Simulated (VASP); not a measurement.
Crystal: MgZrH4.

```
Mg Zr H
1.0
     2.23623   -2.66421    0.00000
     2.23623    2.66421    0.00000
     0.00000    0.00000    4.47683
Mg Zr H
1 1 4
Direct
  0.50000 0.50000 0.50000
  0.00000 0.00000 0.00000
  0.60404 0.39596 0.00000
  0.10421 0.89579 0.50000
  0.89579 0.10421 0.50000
  0.39596 0.60404 0.00000
```

The cell was generated, and may not be a known phase.

* Program: VASP 6.6.1
* Task: relaxation of cell and atoms
* Functional: PBE
* Potentials or basis: VASP PAW PBE potentials, release 64 (Mg, Zr_sv, H)
* Cutoff: 600 eV
* k mesh: 4 × 4 × 3
* Occupations: gaussian, width 0.15 eV
* Spin: no spin polarisation

At the start: pressure -1.8 GPa; volume 8.89 Å³/atom.

**Question.** How do energy, volume and symmetry change on relaxing?

**Answer.** Over 10 steps the energy falls by 280.2 meV/atom and the volume is 8.37 Å³/atom (-5.9 %); space group Cmmm (No. 65, to 0.1 Å) before and after.

Step by step:
| step | energy change (eV) | largest force (eV/Å) | pressure (GPa) | volume (Å³) |
| --- | --- | --- | --- | --- |
| 1 | 0.0000 | 1.0983 | -1.77 | 53.34 |
| 2 | -0.3581 | 1.2357 | -2.19 | 52.57 |
| 3 | -1.4242 | 0.6564 | 0.15 | 50.00 |
| 4 | -0.1388 | 2.1106 | 19.85 | 43.99 |
| 5 | -1.5846 | 0.6257 | 3.44 | 48.52 |
| 6 | -1.5873 | 0.5676 | 3.09 | 48.66 |
| 7 | -1.6600 | 0.3352 | -0.10 | 50.24 |
| 8 | -1.6620 | 0.2889 | 0.29 | 49.99 |
| 9 | -1.6789 | 0.0975 | 0.03 | 50.13 |
| 10 | -1.6813 | 0.0069 | -0.08 | 50.21 |

Final structure:
```yaml
crystal:
  lattice:
    - [1.99588, -3.09783, 0.00000]
    - [1.99588, 3.09783, 0.00000]
    - [0.00000, 0.00000, 4.06030]
  atoms:
    - { symbol: Mg, position: [0.50000, 0.50000, 0.50000] }
    - { symbol: Zr, position: [0.00000, 0.00000, 0.00000] }
    - { symbol: H, position: [0.65386, 0.34614, 0.00000] }
    - { symbol: H, position: [0.14871, 0.85129, 0.50000] }
    - { symbol: H, position: [0.85129, 0.14871, 0.50000] }
    - { symbol: H, position: [0.34614, 0.65386, 0.00000] }
```

Caveat: the k points lie up to 0.52 Å⁻¹ apart in the final cell.

Time and hardware: the PBE cell relaxation behind this (6 atoms in its input) took 1.8 min on one MPI rank of Intel Xeon 8481C. The command was `mpirun -np 1 vasp_std > vasp.out`. The host was shared with other jobs.
